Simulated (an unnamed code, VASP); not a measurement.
**One calculation of ZnO, two programs**

INCAR

```
ALGO = Normal ; EDIFF = 1E-6
EDIFFG = -0.002 ; ENCUT = 600
GGA = CA ; IBRION = 2
ISIF = 3 ; ISMEAR = 0
LASPH = T ; LCHARG = F
LREAL = F ; LWAVE = F
NELM = 100 ; NSW = 100
PREC = Accurate ; SIGMA = 0.02
```

KPOINTS

```
k-points
0
Gamma
  9 9 6
```

The input POSCAR:

```
ZnO
1.0
    3.2500000000      0.0000000000      0.0000000000
   -1.6250000000      2.8145825623      0.0000000000
    0.0000000000      0.0000000000      5.2050000000
Zn O
2 2
Direct
    0.3333333333      0.6666666667      0.0000000000
    0.6666666667      0.3333333333      0.5000000000
    0.3333333333      0.6666666667      0.3820000000
    0.6666666667      0.3333333333      0.8820000000
```

Input for the unnamed code:

```yaml
crystal:
  lattice:
    - [3.25, 0.0, 0.0]
    - [-1.625, 2.8145825623, 0.0]
    - [0.0, 0.0, 5.205]
  atoms:
    - { symbol: Zn, position: [0.3333333333, 0.6666666667, 0.0] }
    - { symbol: Zn, position: [0.6666666667, 0.3333333333, 0.5] }
    - { symbol: O, position: [0.3333333333, 0.6666666667, 0.382] }
    - { symbol: O, position: [0.6666666667, 0.3333333333, 0.882] }
basis:
  ecutwfc: 420
kpoints:
  mp_grid: { grid: [9, 9, 6] }
hamiltonian:
  xc: lda
  pseudopotentials: { kind: paw, paw: { folder: soft_1 } }
scf:
  occupations: { method: gaussian, width: 0.02 }
output:
  forces: true
  stress: true
  eigenvalues: true
relax:
  adjacent_minimum: "off"
  f_tol: 0.002
  max_steps: 80
  cell: { stress_tol: 0.02 }
```

Alike in both runs: task relaxation of cell and atoms; functional LDA; k mesh 9 × 9 × 6; occupations gaussian, width 0.02 eV; no spin polarisation.

```csv
,VASP,unnamed code
version,VASP 6.6.1,unnamed code
potentials or method,"VASP PAW LDA potentials, release 64 (Zn, O), cutoff 600 eV","scalar-relativistic, plane waves, PAW"
valence electrons in the cell,36,36
```

|  | VASP | unnamed code | unnamed code less VASP |
| --- | --- | --- | --- |
| gap on the k mesh at the Fermi level, each at its own relaxed structure (eV) | 0.80 | 0.79 | -0.006 |
| relaxed volume (Å³/atom) | 11.40 | 11.33 | -0.070 |
| relaxed cell length with the largest relative difference (Å) | 5.165 | 5.153 | -0.0118 |

LDA's correlation is that of Perdew and Zunger in VASP and of Perdew and Wang (1992) in the unnamed code.

Time and hardware:

- unnamed code: 7.5 s of wall time on 4 threads of an Intel Xeon 6975P-C (Granite Rapids), started by `dft run input.yaml --threads 4 --pin off --max-ram 10240MiB --backend cpu --events-out ev --progress --plain --runs-dir out`.

Each run was timed once on a host shared with other jobs, which can slow it. The unnamed code's time covers its whole relaxation, of 9 steps. The unnamed code was a development build. These times show the scale of the cost.
